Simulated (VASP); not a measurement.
The system is Sb7S.

```
Sb S
1.0
     0.00000    4.83197    4.83197
     4.83197    0.00000    4.83197
     4.83197    4.83197    0.00000
Sb S
7 1
Direct
  0.50000 0.00000 0.00000
  0.00000 0.50000 0.50000
  0.00000 0.50000 0.00000
  0.50000 0.00000 0.50000
  0.00000 0.00000 0.50000
  0.50000 0.50000 0.00000
  0.50000 0.50000 0.50000
  0.00000 0.00000 0.00000
```

The cell was generated, and may not be a known phase.

```yaml
Program: VASP 6.6.1
Task: relaxation of cell and atoms
Functional: PBE
Potentials_or_basis: VASP PAW PBE potentials, release 64 (Sb, S)
Cutoff: 500 eV
k_mesh: 3 × 3 × 3
Occupations: gaussian, width 0.2 eV
Spin: no spin polarisation
```

At the start: pressure -3.7 GPa; volume 28.20 Å³/atom.

Where does the relaxation end?

Over 3 steps the energy falls by 23.4 meV/atom and the volume is 26.28 Å³/atom (-6.8 %); space group Fm-3m (No. 225, to 0.1 Å) before and after.

Step by step:
| step | energy change (eV) | largest force (eV/Å) | pressure (GPa) | volume (Å³) |
| --- | --- | --- | --- | --- |
| 1 | 0.0000 | 0.0000 | -3.66 | 225.63 |
| 2 | -0.1636 | 0.0000 | 1.53 | 205.24 |
| 3 | -0.1871 | 0.0000 | 0.01 | 210.23 |

Final structure:
```cif
data_structure
_symmetry_space_group_name_H-M 'P 1'
_symmetry_Int_Tables_number 1
_cell_length_a 6.6743
_cell_length_b 6.6743
_cell_length_c 6.6743
_cell_angle_alpha 60.000
_cell_angle_beta 60.000
_cell_angle_gamma 60.000
_cell_volume 210.23
loop_
_atom_site_label
_atom_site_type_symbol
_atom_site_fract_x
_atom_site_fract_y
_atom_site_fract_z
_atom_site_occupancy
Sb1 Sb 0.50000 0.00000 0.00000 1
Sb2 Sb 0.00000 0.50000 0.50000 1
Sb3 Sb 0.00000 0.50000 0.00000 1
Sb4 Sb 0.50000 0.00000 0.50000 1
Sb5 Sb 0.00000 0.00000 0.50000 1
Sb6 Sb 0.50000 0.50000 0.00000 1
Sb7 Sb 0.50000 0.50000 0.50000 1
S1 S 0.00000 0.00000 0.00000 1
```

Caveat: the k points lie up to 0.38 Å⁻¹ apart in the final cell, too coarse for converged energies and pressures of a metal; an odd number of electrons without spin polarisation forces a metal; a magnetic or distorted state may lie lower.

Cost: the PBE cell relaxation behind this (8 atoms in its input) took 2.8 min of wall time on one MPI rank of Intel Xeon 8481C. The command was `mpirun -np 1 vasp_std > vasp.out`. The host was shared, so the time is rough.
